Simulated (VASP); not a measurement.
Runs of VASP 6.6.1 on Ge2Sb2Te5. The structure is that of space group P-3m1 (No. 164), or close to it. The cells are those of the table. 

| cell | gap on the mesh (eV) | pressure (GPa) | largest force (eV/Å) |
| --- | --- | --- | --- |
| a = 4.065, b = 4.065, c = 17.785 Å, angles 90.0, 90.0, 120.0°, 9 atoms | none | 6.7 | 0.78 |
| a = 4.065, b = 4.065, c = 18.991 Å, angles 90.0, 90.0, 120.0°, 9 atoms | none | 2.5 | 0.16 |
| a = 3.966, b = 3.965, c = 18.388 Å, angles 90.0, 90.0, 120.0°, 9 atoms | none | 7.8 | 0.87 |
| a = 3.966, b = 3.965, c = 18.689 Å, angles 90.0, 90.0, 120.0°, 9 atoms | none | (b) | 0.67 |
| a = 4.065, b = 4.065, c = 18.689 Å, angles 90.0, 90.0, 120.0°, 9 atoms | none | (a) | 0.28 |

Alike in all rows: task single point; level PBE; potentials or basis VASP PAW PBE potentials, release 64 (Ge_d, Sb, Te); no spin polarisation; k mesh 9 × 9 × 2; cutoff (eV) 520; smearing gaussian 0.03 eV.

Task: Estimate the missing entries.

Result: (a) 3.4; (b) 6.6.

Caveats: spin-orbit coupling is left out, which moves the levels of the heavy elements; this functional lacks dispersion, which binds layers or chains, so the pressure and a relaxed spacing across them are unreliable; the cell stands under pressure (at least some runs).

A k mesh can miss the band edges, and the runs leave out spin-orbit coupling on Ge, Sb, Te.

A gap of «none» marks levels without a gap at the run's occupations.

Cost: 5 timed runs behind this (PBE single point; inputs of 9 atoms) took 3.7 to 6.9 min of wall time each (median 5.8 min), on one MPI rank of AMD EPYC 9R45 (Zen 5) or virtual AMD Turin. Launch command: `mpirun -np 1 vasp_std > vasp.out`. The hosts were shared with other jobs.
